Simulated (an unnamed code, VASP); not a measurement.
One calculation of Si3Ge2, two programs

```
Si Ge
1.0
     3.76956    0.00000    0.00000
    -1.88478    3.26454    0.00000
     0.00000    0.00000    7.62500
Si Ge
3 2
Direct
  0.66667 0.33333 0.43185
  0.33333 0.66667 0.56815
  0.00000 0.00000 0.00000
  0.66667 0.33333 0.82163
  0.33333 0.66667 0.17837
```

Change from the starting cell: species swapped into the La2O3 type (P-3m1, No. 164).

Alike in both runs: functional PBE; k mesh 5 × 5 × 3; occupations gaussian, width 0.2 eV; no spin polarisation.

The unnamed code relaxed the structure, and its values are those at the end. VASP's run is a single point on that final structure, the one shown.

```csv
,VASP,unnamed code
version,VASP 6.6.1,unnamed code
potentials or method,"VASP PAW PBE potentials, release 64 (Si, Ge_d)","scalar-relativistic, plane waves, PAW"
plane-wave cutoff (eV),500,420
valence electrons in the cell,40,40
```

|  | VASP | unnamed code | unnamed code less VASP |
| --- | --- | --- | --- |
| gap on the k mesh at the Fermi level (eV) | none | none | - |
| pressure (GPa) | -0.4 | -0.2 | +0.15 |
| rms of the force components (eV/Å) | 0.036 | 0.034 | -0.0020 |

A gap of «none» marks a metal or a gap that the smearing closes. With one functional, cell and mesh, what is left measures potentials, basis and numerics.

The k mesh is coarse, so the values compare programs but aren't converged.

Run times:

- unnamed code: 25 s of wall time on 1 thread of an Arm Neoverse V2, started by `dft run input.yaml --threads 1 --pin off --max-ram 2560MiB --backend cpu --events-out ev --progress --plain --runs-dir out`.

Each run was timed once on a shared host, so it is rough. The unnamed code's time covers its whole relaxation, of 13 steps. The unnamed code was a development build.
